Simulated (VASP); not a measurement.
# Mg3BiSb (Cm) in VASP: notebook, part 2 of 3

VASP 6.6.1. Earlier steps stand in the parts before.

## (4) Single point, HSE06

Input file POSCAR:

```
Mg3BiSb
1.0
    0.0000000000      0.0026569319      7.2682503122
    6.8988701977      3.9881547663      0.0014603990
   -6.8988701977      3.9881547663      0.0014603990
Mg Bi Sb
9 3 3
Direct
    0.6316219506      0.3333224939      0.3369042664
    0.6316219506      0.6702375997     -0.0000108394
    0.6316562972     -0.0029069598      0.6637597069
    0.3726385805      0.3296660343      0.9963327010
    0.3708444159      0.6696940213      0.6668243586
    0.3708444159      0.0001576919      0.3363606880
   -0.0016840760     -0.0091516223     -0.0101443529
   -0.0016840760      0.3231889804      0.6575150443
   -0.0018179341      0.6856140407      0.3522807073
    0.2175773647      0.3338712421      0.3324317563
    0.2175773647      0.6657650896      0.0005379087
    0.7847108178      0.3339122444      1.0005789110
    0.2274178976      0.0007677121      0.6674343788
    0.7743375152      0.6662034382      0.6663246602
    0.7743375152     -0.0003420064      0.3328701048
```

Input file INCAR.step1:

```
SYSTEM = Mg3BiSb
ALGO     = Normal         ! electronic algorithm
EDIFF    = 1E-5           ! SCF threshold, eV
ENCUT    = 520            ! plane-wave cutoff, eV
GGA      = PE             ! functional
ISIF     = 2              ! what is computed and relaxed
ISMEAR   = 0              ! smearing method
KPAR     = 2            
LASPH    = .True.         ! aspherical terms in the spheres
LCHARG   = .False.        ! write CHGCAR
LREAL    = Auto         
LWAVE    = .True.         ! write WAVECAR
NBANDS   = 52             ! bands
NELM     = 80             ! most SCF steps
PREC     = Accurate       ! precision mode
SIGMA    = 0.01           ! smearing width, eV
```

Input file INCAR.step2:

```
SYSTEM = Mg3BiSb
ALGO     = Normal         ! electronic algorithm
EDIFF    = 1E-7           ! SCF threshold, eV
ENCUT    = 520            ! plane-wave cutoff, eV
GGA      = PE             ! functional
HFSCREEN = 0.2079         ! screening, 1/A
ISIF     = 2              ! what is computed and relaxed
ISMEAR   = 0              ! smearing method
ISTART   = 1            
KPAR     = 2            
LASPH    = .True.         ! aspherical terms in the spheres
LCHARG   = .False.        ! write CHGCAR
LHFCALC  = .True.         ! exact exchange
LREAL    = Auto         
LWAVE    = .False.        ! write WAVECAR
NBANDS   = 52             ! bands
NELM     = 80             ! most SCF steps
PREC     = Accurate       ! precision mode
PRECFOCK = Fast         
SIGMA    = 0.01           ! smearing width, eV
```

Input file KPOINTS:

```
k-points
0
Gamma
  2 2 2
  0 0 0
```

Launch:

```sh
$ cat potpaw_PBE.64/Mg/POTCAR potpaw_PBE.64/Bi_d/POTCAR potpaw_PBE.64/Sb/POTCAR > POTCAR
$ cp INCAR.step1 INCAR
$ mpirun -np 4 vasp_std > vasp.out
$ cp INCAR.step2 INCAR
$ mpirun -np 4 vasp_std > vasp.out
```

Run time: 30 min. Hardware: 4 MPI ranks of Intel Xeon Platinum 8375C at 2.90GHz (Ice Lake), shared host; peak memory 0.53 GiB.

Results (log left out):

| Property | Result |
| --- | --- |
| Free energy | -48.7189 eV |
| Pressure | 0.0 GPa |
| Largest force | 0.136 eV/Å |
| Band gap on the k mesh | 0.60 eV |

Forces in eV/Å, atoms in the order of the input:
```
Mg  -0.005  0.003  0.043
Mg   0.005  0.003  0.043
Mg   0.000 -0.009  0.030
Mg   0.000 -0.006 -0.047
Mg   0.006  0.003 -0.030
Mg  -0.006  0.003 -0.030
Mg   0.000 -0.013 -0.003
Mg   0.000 -0.013 -0.003
Mg   0.000  0.022 -0.004
Bi  -0.009  0.004  0.098
Bi   0.009  0.004  0.098
Bi   0.000  0.003 -0.086
Sb   0.000 -0.014  0.135
Sb   0.012  0.006 -0.123
Sb  -0.012  0.006 -0.123
```

Stress tensor (GPa, compression positive):
```
 0.05  0.00  0.00
 0.00  0.04  0.00
 0.00  0.00 -0.09
```

Levels at points of the mesh, in eV from the valence-band top:
```csv
k point,band 36,band 37,band 38,band 39,band 40,band 41,band 42,band 43
"(0.00, 0.00, 0.00)",-1.22,-0.42,-0.41,0.00,0.60,0.61,1.05,1.50
"(0.50, 0.00, 0.00)",-0.90,-0.85,-0.73,-0.73,1.89,1.96,2.03,2.17
"(0.00, 0.50, 0.00)",-1.22,-1.08,-0.95,-0.84,0.67,2.07,2.08,2.27
"(0.50, 0.50, 0.00)",-1.70,-1.65,-1.61,-1.53,0.80,1.57,2.08,2.10
"(0.00, 0.50, 0.50)",-1.26,-0.96,-0.96,-0.95,0.68,2.06,2.07,2.27
"(0.50, 0.50, 0.50)",-1.72,-1.69,-1.62,-1.54,0.81,1.57,2.06,2.07
```

Caveat: the k points lie up to 0.45 Å⁻¹ apart; the PAW data sets were made with another functional, which shifts forces and pressure a little; spin-orbit coupling is left out, which moves the levels of the heavy elements.

## (5) Single point, r2SCAN

POSCAR is that of step 4.

Input file INCAR.step1:

```
SYSTEM = Mg3BiSb
  PREC = Accurate
  ENCUT = 520
  ISMEAR = 0
  SIGMA = 0.01
  LREAL = Auto
  LASPH = .TRUE.
  NELM = 100
  NBANDS = 52
  GGA = PE
  ALGO = Normal
  EDIFF = 1E-4
  LWAVE = .TRUE.
  LCHARG = .FALSE.
  KPAR = 4
```

Input file INCAR.step2:

```
SYSTEM = Mg3BiSb
  PREC = Accurate
  ENCUT = 520
  EDIFF = 1E-6
  ISMEAR = 0
  SIGMA = 0.01
  LREAL = Auto
  LASPH = .TRUE.
  NELM = 100
  ALGO = Normal
  ISIF = 2
  LWAVE = .FALSE.
  LCHARG = .FALSE.
  METAGGA = R2SCAN
  LMIXTAU = .TRUE.
  NBANDS = 52
  ISTART = 1
  KPAR = 4
```

Input file KPOINTS:

```
regular mesh
0
G
  6 6 6
  0 0 0
```

Potentials or basis: VASP PAW PBE potentials, release 64 (Mg, Bi_d, Sb).

Launch:

```sh
$ cat potpaw_PBE.64/Mg/POTCAR potpaw_PBE.64/Bi_d/POTCAR potpaw_PBE.64/Sb/POTCAR > POTCAR
$ cp INCAR.step1 INCAR
$ mpirun -np 4 vasp_std > vasp.out
$ cp INCAR.step2 INCAR
$ mpirun -np 4 vasp_std > vasp.out
```

OUTCAR:

```text
SYSTEM = Mg3BiSb
   PREC = Accurate
   ENCUT = 520
   EDIFF = 1E-6
   ISMEAR = 0
   LREAL = Auto
   LASPH = .TRUE.
   NELM = 100
   ISIF = 2
   METAGGA = R2SCAN
   ISTART = 1

 ion  position               nearest neighbor table
   1  0.632  0.333  0.337-  14 2.84  15 2.84  12 2.90  10 3.01   6 3.26   5 3.26   4 3.29
   2  0.632  0.670  1.000-  15 2.84  14 2.84  12 2.90  11 3.01   5 3.26   6 3.26   4 3.29
   3  0.632  0.997  0.664-  14 2.84  15 2.84  12 2.91  13 2.94   5 3.24   6 3.24   4 3.25   9 3.64

   4  0.373  0.330  0.996-  13 2.83  10 2.89  11 2.89  12 3.00   3 3.25   1 3.29   2 3.29
   5  0.371  0.670  0.667-  13 2.83  10 2.90  11 2.90  14 2.93   3 3.24   2 3.26   1 3.26
   6  0.371  0.000  0.336-  13 2.83  11 2.90  10 2.90  15 2.93   3 3.24   1 3.26   2 3.26
   7  0.998  0.991  0.990-  14 3.06  11 3.08  13 3.10  12 3.11  15 3.15  10 3.17
   8  0.998  0.323  0.658-  15 3.06  10 3.08  13 3.10  12 3.11  14 3.15  11 3.17
   9  0.998  0.686  0.352-  13 3.02  15 3.05  14 3.05  11 3.16  10 3.16  12 3.21   3 3.64
  10  0.218  0.334  0.332-   4 2.89   5 2.90   6 2.90   1 3.01   8 3.08   9 3.16   7 3.17
  11  0.218  0.666  0.001-   4 2.89   6 2.90   5 2.90   2 3.01   7 3.08   9 3.16   8 3.17
  12  0.785  0.334  0.001-   2 2.90   1 2.90   3 2.91   4 3.00   8 3.11   7 3.11   9 3.21
  13  0.227  0.001  0.667-   4 2.83   5 2.83   6 2.83   3 2.94   9 3.02   7 3.10   8 3.10
  14  0.774  0.666  0.666-   1 2.84   2 2.84   3 2.84   5 2.93   9 3.05   7 3.06   8 3.15
  15  0.774  1.000  0.333-   2 2.84   1 2.84   3 2.84   6 2.93   9 3.05   8 3.06   7 3.15

  LATTYP: Found a base centered monoclinic cell.
 ALAT       =     7.9763100674
 B/A-ratio  =     1.7298400236
 C/A-ratio  =     0.9112297211
 COS(beta)  =    -0.0007317372

  Lattice vectors:

 A1 = (  -6.8988701977,  -3.9881547663,  -0.0014603990)
 A2 = (   6.8988701977,  -3.9881547663,  -0.0014603990)
 A3 = (   0.0000000000,   0.0026569319,   7.2682503122)

Analysis of symmetry for initial positions (statically):
=====================================================================
 Subroutine PRICEL returns:
 Original cell was already a primitive cell.

 Routine SETGRP: Setting up the symmetry group for a
 base centered monoclinic supercell.

 Subroutine GETGRP returns: Found  2 space group operations
 (whereof  1 operations were pure point group operations)
 out of a pool of  4 trial point group operations.

The static configuration has the point symmetry C_1 .
 The point group associated with its full space group is C_1h.

Analysis of symmetry for dynamics (positions and initial velocities):
=====================================================================
 Subroutine PRICEL returns:
 Original cell was already a primitive cell.

 Routine SETGRP: Setting up the symmetry group for a
 base centered monoclinic supercell.

 Subroutine GETGRP returns: Found  2 space group operations
 (whereof  1 operations were pure point group operations)
 out of a pool of  4 trial point group operations.

The dynamic configuration has the point symmetry C_1 .
 The point group associated with its full space group is C_1h.

 Subroutine INISYM returns: Found  2 space group operations
 (whereof  1 operations are pure point group operations),
 and found     1 'primitive' translations

----------------------------------------------------------------------------------------

                                     Primitive cell

[... 108 lines left out ...]
   ISTART =      1    job   : 0-new  1-cont  2-samecut
   ICHARG =      0    charge: 1-file 2-atom 10-const
   ISPIN  =      1    spin polarized calculation?
   LNONCOLLINEAR =      F non collinear calculations
   LSORBIT =      F    spin-orbit coupling
   LASPH  =      T    aspherical Exc in radial PAW
   ENCUT  =  520.0 eV  38.22 Ry    6.18 a.u.  13.51 14.82 14.82*2*pi/ulx,y,z
   NELM   =    100;   NELMIN=  2; NELMDL=  0     # of ELM steps
   EDIFF  = 0.1E-05   stopping-criterion for ELM
   LREAL  =      T    real-space projection
   EDIFFG = 0.1E-04   stopping-criterion for IOM
   NSW    =      0    number of steps for IOM
   IBRION =     -1    ionic relax: 0-MD 1-quasi-New 2-CG
   NFREE  =      0    steps in history (QN), initial steepest desc. (CG)
   ISIF   =      2    stress and relaxation
   ISYM   =      2    0-nonsym 1-usesym 2-fastsym
   POTIM  = 0.5000    time-step for ionic-motion
   TEBEG  =    0.0;   TEEND  =   0.0 temperature during run
   PSTRESS=    0.0 pullay stress
   NELECT =      78.0000    total number of electrons
   NUPDOWN=      -1.0000    fix difference up-down
   EMIN   =  10.00;   EMAX   =-10.00  energy-range for DOS
   EFERMI =   0.00;   METHOD = LEGACY
   ISMEAR =     0;   SIGMA  =   0.01  broadening in eV -4-tet -1-fermi 0-gaus
   EFERMI_NEDOS =   21; number of points for ismear=-14 and -15
   IALGO  =     38    algorithm
   IMIX   =      4    mixing-type and parameters
     AMIX     =   0.40;   BMIX     =  1.00
     AMIX_MAG =   1.60;   BMIX_MAG =  1.00
  volume/ion in A,a.u.               =      26.66       179.93
  Fermi-wavevector in a.u.,A,eV,Ry     =   0.949372  1.794053 12.263030  0.901307
  Thomas-Fermi vector in A             =   2.077649
   LORBIT       =      0    0 simple, 1 ext, 2 COOP (PROOUT), +10 PAW based schemes
   METAGGA = R2SCAN    functional components
   LHFCALC =     F    Hartree Fock is set to
   AEXX    =    0.0000 exact exchange contribution
   IVDW    =     0    specifies the selected vdW correction
   LEPSILON=     F    determine dielectric tensor
   LRPA    =     F    only Hartree local field effects (RPA)
 non-spin polarized calculation
 Gauss-broadening in eV      SIGMA  =   0.01
  energy-cutoff  :      520.00
  volume of cell :      399.95
 maximum number of plane-waves:     10814
   NGX = 27   NGY = 29   NGZ = 29

 number of electron      77.9999987 magnetization

 Free energy of the ion-electron system (eV)
  ---------------------------------------------------
  ext. energy  EPLUGINS =         0.00000000
  ---------------------------------------------------
  free energy    TOTEN  =      -295.90881011 eV

  energy without entropy =     -295.90881011  energy(sigma->0) =     -295.90881011

 E-fermi :   4.6918     XC(G=0):  -9.3662

 val. band max:        4.5690225596   @ k =   0.0000   0.0000   0.0000
 cond. band min:       5.0169239247   @ k =   0.3333   0.3333   0.3333
 fundamental gap:      0.4479013652
 Fermi energy:         4.6918309136

 k-point     1 :       0.0000    0.0000    0.0000
  band No.  band energies     occupation
      1     -18.1234      2.00000
      2     -18.1180      2.00000
      3     -18.1015      2.00000
      4     -18.1013      2.00000
      5     -18.0991      2.00000
      6     -18.0956      2.00000
[... 1285 lines left out ...]
     50       8.0526      0.00000
     51       8.1645      0.00000

 [... further k-points ...]

 [bands above 51 left out]

------------------------ aborting loop because EDIFF is reached ----------------------------------------

  FORCE on cell =-STRESS in cart. coord.  units (eV):
  Direction    XX          YY          ZZ          XY          YZ          ZX
  --------------------------------------------------------------------------------------
  -------------------------------------------------------------------------------------
  Total        0.6692802      0.6805574      1.3422458      0.0000000      0.0052374      0.0000000
  in kB        2.6810740      2.7262491      5.3769108      0.0000000      0.0209806      0.0000000
  external PRESSURE =       3.5947446 kB  Pullay stress =       0.0000000 kB

 VOLUME and BASIS-vectors are now :
 -----------------------------------------------------------------------------
  energy-cutoff  :      520.00
  volume of cell :      399.95
      direct lattice vectors                 reciprocal lattice vectors
     0.000000000  0.002656932  7.268250312     0.000000000 -0.000050381  0.137584713
     6.898870198  3.988154766  0.001460399     0.072475635  0.125371280 -0.000045830
    -6.898870198  3.988154766  0.001460399    -0.072475635  0.125371280 -0.000045830

 POSITION                                       TOTAL-FORCE (eV/Angst)
 -----------------------------------------------------------------------------------
     -0.02471      2.67465      4.59177         0.030509     -0.017819     -0.004749
     -2.27491      6.66280      4.59323        -0.030509     -0.017819     -0.004749
      2.29962      6.62542      4.59346         0.000000      0.032622      0.021054
     -4.59925      5.28928      2.71037         0.000000      0.035786     -0.011105
      0.01980      5.33123      2.69734        -0.031192     -0.018785     -0.031239
     -2.31942      1.34307      2.69588         0.031192     -0.018785     -0.031239
      0.00685      7.90201      7.25890        -0.001112      0.006813      0.007687
     -2.30647      3.91385      7.25744         0.001112      0.006813      0.007687
      2.29962      4.14194      7.25655         0.000000     -0.017838      0.006750
      0.00993      2.65790      1.58238        -0.015564      0.005436      0.202848
      4.58932      2.65790      1.58238         0.015564      0.005436      0.202848
      2.29962      1.33609      5.70396         0.000000     -0.004144     -0.203459
     -4.59925      2.66550      1.65391         0.000000     -0.013234      0.141342
     -0.00084      5.31639      5.63002         0.012809      0.007759     -0.151838
      4.60008      5.31639      5.63002        -0.012809      0.007759     -0.151838
 -----------------------------------------------------------------------------------
    total drift:                                0.000001      0.010006      0.003940

  FREE ENERGIE OF THE ION-ELECTRON SYSTEM (eV)
  ---------------------------------------------------
  free  energy   TOTEN  =      -295.9088101149 eV

  energy  without entropy=     -295.9088101149  energy(sigma->0) =     -295.90881011
```

Run time: 17 min. Hardware: 4 MPI ranks of Intel Xeon 6975P-C (Granite Rapids), shared host; peak memory 1.1 GiB.

Results:

- Free energy: -295.9088 eV
- Pressure: 0.4 GPa
- Largest force: 0.204 eV/Å
- Band gap on the k mesh: 0.45 eV (least direct gap 0.51 eV)

Forces on the atoms (eV/Å):
```
Mg   0.031 -0.018 -0.005
Mg  -0.031 -0.018 -0.005
Mg   0.000  0.033  0.021
Mg   0.000  0.036 -0.011
Mg  -0.031 -0.019 -0.031
Mg   0.031 -0.019 -0.031
Mg  -0.001  0.007  0.008
Mg   0.001  0.007  0.008
Mg   0.000 -0.018  0.007
Bi  -0.016  0.005  0.203
Bi   0.016  0.005  0.203
Bi   0.000 -0.004 -0.203
Sb   0.000 -0.013  0.141
Sb   0.013  0.008 -0.152
Sb  -0.013  0.008 -0.152
```

Caveat: the PAW data sets were made with another functional, which shifts forces and pressure a little; spin-orbit coupling is left out, which moves the levels of the heavy elements. A k mesh can miss the band edges.

(Continued in part 3 of 3.)
